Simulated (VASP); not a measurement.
# SnO (Cmce) in VASP: notebook

SnO is run at these levels: PBE, r2SCAN; tasks: single point.

Program: VASP 6.6.1. These are calculated values, not measurements. Logs are shortened: lines on timing, memory, paths and dates and some standing lists are left out, and cuts for length are marked.

### 1 The cell of the first run

The typed cell holds 8 atoms: a = 3.792 Å, b = 3.792 Å, c = 9.539 Å, α = 90.00°, β = 90.00°, γ = 90.00°.

### 2 Single point, PBE

INCAR reads:

```
  ALGO = Normal
  EDIFF = 1E-6
  ENCUT = 520
  GGA = PE
  ISIF = 2
  ISMEAR = -1
  LASPH = True
  LCHARG = False
  LREAL = False
  LWAVE = False
  NBANDS = 50
  NELM = 80
  PREC = Accurate
  SIGMA = 0.02
```

KPOINTS reads:

```
k-points
0
Gamma
  6 6 4
```

POSCAR reads:

```
SnO
1.0
    2.6812433235     -2.6812165609      0.0000000000
    2.6812433235      2.6812165609      0.0000000000
    0.0000000000      0.0000000000      9.5392787431
Sn O
4 4
Direct
   -0.0003025172      0.0003025172     -0.0012670949
    0.0003025172     -0.0003025172      0.4987329051
    0.5003025172      0.4996974828      0.2582670949
    0.4996974828      0.5003025172      0.7582670949
    1.0002998970      0.4997001030      0.3785000000
   -0.0002998970      0.5002998970      0.8785000000
    0.5002998970     -0.0002998970      0.3785000000
    0.4997001030      1.0002998970      0.8785000000
```

Potentials or basis: VASP PAW PBE potentials, release 64 (Sn_d, O).

Launch:

```bash
cat potpaw_PBE.64/Sn_d/POTCAR potpaw_PBE.64/O/POTCAR > POTCAR
mpirun -np 1 vasp_std > vasp.out
```

OUTCAR:

```text
EDIFF = 1E-6
   ENCUT = 520
   GGA = PE
   ISIF = 2
   ISMEAR = -1
   LASPH = True
   LREAL = False
   NELM = 80
   PREC = Accurate

 ion  position               nearest neighbor table
   1  1.000  0.000  0.999-   6 2.22   8 2.22   8 2.22   6 2.22   4 3.53   4 3.53   4 3.53   4 3.53
                             3 3.65   3 3.65   3 3.65   3 3.65
   2  0.000  1.000  0.499-   5 2.22   7 2.22   5 2.22   7 2.22   3 3.53   3 3.53   3 3.53   3 3.53
                             4 3.65   4 3.65   4 3.65   4 3.65
   3  0.500  0.500  0.258-   5 2.22   7 2.22   7 2.22   5 2.22   2 3.53   2 3.53   2 3.53   2 3.53
                             1 3.65   1 3.65   1 3.65   1 3.65
   4  0.500  0.500  0.758-   6 2.22   8 2.22   6 2.22   8 2.22   1 3.53   1 3.53   1 3.53   1 3.53
                             2 3.65   2 3.65   2 3.65   2 3.65
   5  0.000  0.500  0.379-   2 2.22   3 2.22   2 2.22   3 2.22
   6  1.000  0.500  0.879-   1 2.22   4 2.22   1 2.22   4 2.22
   7  0.500  1.000  0.379-   2 2.22   3 2.22   2 2.22   3 2.22
   8  0.500  0.000  0.879-   1 2.22   4 2.22   1 2.22   4 2.22

  LATTYP: Found a simple tetragonal cell.
 ALAT       =     3.7918317481
 C/A-ratio  =     2.5157442040

  Lattice vectors:

 A1 = (   2.6812433235,  -2.6812165609,   0.0000000000)
 A2 = (   2.6812433235,   2.6812165609,   0.0000000000)
 A3 = (   0.0000000000,   0.0000000000,   9.5392787431)

Analysis of symmetry for initial positions (statically):
=====================================================================
 Subroutine PRICEL returns:
 Original cell was already a primitive cell.

 Routine SETGRP: Setting up the symmetry group for a
 simple tetragonal supercell.

 Subroutine GETGRP returns: Found  8 space group operations
 (whereof  2 operations were pure point group operations)
 out of a pool of 16 trial point group operations.

The static configuration has the point symmetry C_1h.
 The point group associated with its full space group is D_2h.

Analysis of symmetry for dynamics (positions and initial velocities):
=====================================================================
 Subroutine PRICEL returns:
 Original cell was already a primitive cell.

 Routine SETGRP: Setting up the symmetry group for a
 simple tetragonal supercell.

 Subroutine GETGRP returns: Found  8 space group operations
 (whereof  2 operations were pure point group operations)
 out of a pool of 16 trial point group operations.

The dynamic configuration has the point symmetry C_1h.
 The point group associated with its full space group is D_2h.
[... 116 lines left out ...]
   NFREE  =      0    steps in history (QN), initial steepest desc. (CG)
   ISIF   =      2    stress and relaxation
   ISYM   =      2    0-nonsym 1-usesym 2-fastsym
   POTIM  = 0.5000    time-step for ionic-motion
   TEBEG  =    0.0;   TEEND  =   0.0 temperature during run
   PSTRESS=    0.0 pullay stress
   NELECT =      80.0000    total number of electrons
   NUPDOWN=      -1.0000    fix difference up-down
   EMIN   =  10.00;   EMAX   =-10.00  energy-range for DOS
   EFERMI =   0.00;   METHOD = LEGACY
   ISMEAR =    -1;   SIGMA  =   0.02  broadening in eV -4-tet -1-fermi 0-gaus
   EFERMI_NEDOS =   21; number of points for ismear=-14 and -15
   IALGO  =     38    algorithm
   IMIX   =      4    mixing-type and parameters
     AMIX     =   0.40;   BMIX     =  1.00
     AMIX_MAG =   1.60;   BMIX_MAG =  1.00
  volume/ion in A,a.u.               =      17.14       115.70
  Fermi-wavevector in a.u.,A,eV,Ry     =   1.367835  2.584833 25.456115  1.870972
  Thomas-Fermi vector in A             =   2.493852
   LORBIT       =      0    0 simple, 1 ext, 2 COOP (PROOUT), +10 PAW based schemes
   GGA     = PE    functional components
   LHFCALC =     F    Hartree Fock is set to
   AEXX    =    0.0000 exact exchange contribution
   IVDW    =     0    specifies the selected vdW correction
   LEPSILON=     F    determine dielectric tensor
   LRPA    =     F    only Hartree local field effects (RPA)
 non-spin polarized calculation
  energy-cutoff  :      520.00
  volume of cell :      137.16
 maximum number of plane-waves:      3716
   NGX = 15   NGY = 15   NGZ = 35

 number of electron      80.0000001 magnetization

 Free energy of the ion-electron system (eV)
  ---------------------------------------------------
  ext. energy  EPLUGINS =         0.00000000
  ---------------------------------------------------
  free energy    TOTEN  =       -45.27891842 eV

  energy without entropy =      -45.27808704  energy(sigma->0) =      -45.27850273

 E-fermi :   7.4433     XC(G=0): -10.3753

 val. band max:        7.4334715689   @ k =   0.5000   0.5000   0.0000
 cond. band min:       7.4850325891   @ k =   0.0000   0.0000   0.0000
 fundamental gap:      0.0515610202
 Fermi energy:         7.4432643926

 k-point     1 :       0.0000    0.0000    0.0000
  band No.  band energies     occupation
      1     -14.6401      2.00000
      2     -14.6200      2.00000
      3     -14.1915      2.00000
      4     -14.1782      2.00000
      5     -14.1782      2.00000
      6     -14.1711      2.00000
[... 1261 lines left out ...]
     49      13.0159      0.00000
     50      14.3473      0.00000

 [... further k-points ...]

------------------------ aborting loop because EDIFF is reached ----------------------------------------

  FORCE on cell =-STRESS in cart. coord.  units (eV):
  Direction    XX          YY          ZZ          XY          YZ          ZX
  --------------------------------------------------------------------------------------
  -------------------------------------------------------------------------------------
  Total        5.1365144      5.1380046      4.2544982     -0.0000000      0.0000000      0.0000000
  in kB       60.0019604     60.0193673     49.6987281     -0.0000000      0.0000000      0.0000000
  external PRESSURE =      56.5733519 kB  Pullay stress =       0.0000000 kB

 VOLUME and BASIS-vectors are now :
 -----------------------------------------------------------------------------
  energy-cutoff  :      520.00
  volume of cell :      137.16
      direct lattice vectors                 reciprocal lattice vectors
     2.681243323 -2.681216561  0.000000000     0.186480651 -0.186482512  0.000000000
     2.681243323  2.681216561  0.000000000     0.186480651  0.186482512  0.000000000
     0.000000000  0.000000000  9.539278743     0.000000000  0.000000000  0.104829728

 POSITION                                       TOTAL-FORCE (eV/Angst)
 -----------------------------------------------------------------------------------
      2.68124     -2.67959      9.52719         0.000000     -0.001235      0.586719
      2.68124      2.67959      4.75755         0.000000      0.001235      0.586719
      2.68124     -0.00162      2.46368         0.000000      0.001235     -0.586719
      2.68124      0.00162      7.23332         0.000000     -0.001235     -0.586719
      1.34062      1.33900      3.61062         0.000000      0.000784      0.000000
      4.02186     -1.33900      8.38026         0.000000     -0.000784      0.000000
      4.02186      1.33900      3.61062         0.000000      0.000784      0.000000
      1.34062     -1.33900      8.38026         0.000000     -0.000784      0.000000
 -----------------------------------------------------------------------------------
    total drift:                                0.000000     -0.000000     -0.000005

  FREE ENERGIE OF THE ION-ELECTRON SYSTEM (eV)
  ---------------------------------------------------
  free  energy   TOTEN  =       -45.2789184230 eV

  energy  without entropy=      -45.2780870363  energy(sigma->0) =      -45.27850273
```

stdout:

```text
POSCAR found type information on POSCAR SnO
 POSCAR found :  2 types and       8 ions
 scaLAPACK will be used
 LDA part: xc-table for (Slater+PW92), standard interpolation
 POSCAR, INCAR and KPOINTS ok, starting setup
 FFT: planning ... GRIDC
 FFT: planning ... GRID_SOFT
 FFT: planning ... GRID
 WAVECAR not read
 entering main loop
```

Wall time 2.5 min (1 thread of Intel Xeon 6975P-C (Granite Rapids), shared host); peak memory 0.33 GiB.

Results:

```yaml
Free_energy: -45.2789 eV
Pressure: 5.7 GPa
Largest_force: 0.587 eV/Å
Band_gap_on_the_k_mesh: zero (bands 40 and 41 overlap by 0.05 eV)
```

Forces in eV/Å, atoms in the order of the input:
```
Sn   0.000 -0.001  0.587
Sn   0.000  0.001  0.587
Sn   0.000  0.001 -0.587
Sn   0.000 -0.001 -0.587
O    0.000  0.001  0.000
O    0.000 -0.001  0.000
O    0.000  0.001  0.000
O    0.000 -0.001  0.000
```

Stress tensor (GPa, compression positive):
```
6.00 0.00 0.00
0.00 6.00 0.00
0.00 0.00 4.97
```

Caveat: the cell stands under pressure; semilocal functionals underestimate gaps, and a narrow one can read as zero; spin-orbit coupling is left out, which moves the levels of the heavy elements.

### 3 Single point, r2SCAN

POSCAR is that of step 2.

INCAR.step1 reads:

```
PREC     = Accurate       # precision mode
ENCUT    = 520            # plane-wave cutoff, eV
ISMEAR   = -1             # smearing method
SIGMA    = 0.02           # smearing width, eV
LREAL    = F              # projectors in reciprocal space
LASPH    = T              # aspherical terms in the spheres
NELM     = 60             # most SCF steps
NBANDS   = 50             # bands
GGA      = PE             # functional
ALGO     = Normal         # electronic algorithm
EDIFF    = 1E-4           # SCF threshold, eV
LWAVE    = T              # write WAVECAR
LCHARG   = F              # write CHGCAR
```

INCAR.step2 reads:

```
PREC     = Accurate       # precision mode
ENCUT    = 520            # plane-wave cutoff, eV
EDIFF    = 1E-7           # SCF threshold, eV
ISMEAR   = -1             # smearing method
SIGMA    = 0.02           # smearing width, eV
LREAL    = F              # projectors in reciprocal space
LASPH    = T              # aspherical terms in the spheres
NELM     = 60             # most SCF steps
ALGO     = Normal         # electronic algorithm
ISIF     = 2              # what is computed and relaxed
LWAVE    = F              # write WAVECAR
LCHARG   = T              # write CHGCAR
METAGGA  = R2SCAN         # meta-GGA
LMIXTAU  = T            
LELF     = T              # ELF
LVHAR    = T            
NBANDS   = 50             # bands
ISTART   = 1
```

KPOINTS reads:

```
regular mesh
0
Gamma
  6 6 4
```

Potentials or basis: VASP PAW PBE potentials, release 64 (Sn_d, O).

Launch:

```bash
cat potpaw_PBE.64/Sn_d/POTCAR potpaw_PBE.64/O/POTCAR > POTCAR
cp INCAR.step1 INCAR
mpirun -np 1 vasp_std > vasp.out
cp INCAR.step2 INCAR
mpirun -np 1 vasp_std > vasp.out
```

Wall time 7.9 min (1 thread of Intel Xeon 6975P-C (Granite Rapids), shared host); peak memory 0.36 GiB.

The run converged. Its results:

- Free energy: -133.7795 eV
- Pressure: 1.8 GPa
- Largest force: 0.123 eV/Å
- Band gap on the k mesh: 0.04 eV

Forces on the atoms (eV/Å):
```
Sn   0.000 -0.001  0.123
Sn   0.000  0.001  0.123
Sn   0.000  0.001 -0.123
Sn   0.000 -0.001 -0.123
O    0.000  0.001  0.000
O    0.000 -0.001  0.000
O    0.000  0.001  0.000
O    0.000 -0.001  0.000
```

Stress tensor (GPa, compression positive):
```
1.89 0.00 0.00
0.00 1.89 0.00
0.00 0.00 1.72
```

Levels at points of the mesh, in eV from the valence-band top:
| k point | band 36 | band 37 | band 38 | band 39 | band 40 | band 41 | band 42 | band 43 | band 44 | band 45 |
| --- | --- | --- | --- | --- | --- | --- | --- | --- | --- | --- |
| (0.00, 0.00, 0.00) | -3.69 | -3.69 | -2.98 | -2.62 | 0.00 | 1.95 | 2.47 | 2.98 | 2.98 | 3.74 |
| (0.50, 0.00, 0.00) | -5.36 | -3.10 | -3.10 | -2.08 | -2.08 | 2.85 | 2.85 | 3.54 | 3.54 | 5.60 |
| (0.50, 0.50, 0.00) | -3.00 | -3.00 | -3.00 | -2.17 | -2.17 | 0.04 | 0.04 | 2.38 | 2.38 | 4.50 |
| (0.00, 0.00, 0.50) | -3.69 | -3.69 | -3.69 | -0.65 | -0.65 | 1.92 | 1.92 | 3.60 | 3.60 | 3.60 |
| (0.50, 0.00, 0.50) | -5.38 | -2.55 | -2.55 | -2.55 | -2.55 | 3.18 | 3.18 | 3.18 | 3.18 | 5.86 |
| (0.50, 0.50, 0.50) | -3.00 | -2.63 | -2.63 | -2.63 | -2.63 | 0.95 | 0.95 | 0.95 | 0.95 | 5.45 |

Caveat: semilocal functionals underestimate gaps, and a narrow one can read as zero; the PAW data sets were made with another functional, which shifts forces and pressure a little; spin-orbit coupling is left out, which moves the levels of the heavy elements. A k mesh can miss the band edges.

The gap in the log of VASP goes by the Fermi energy; the results here count the filled bands.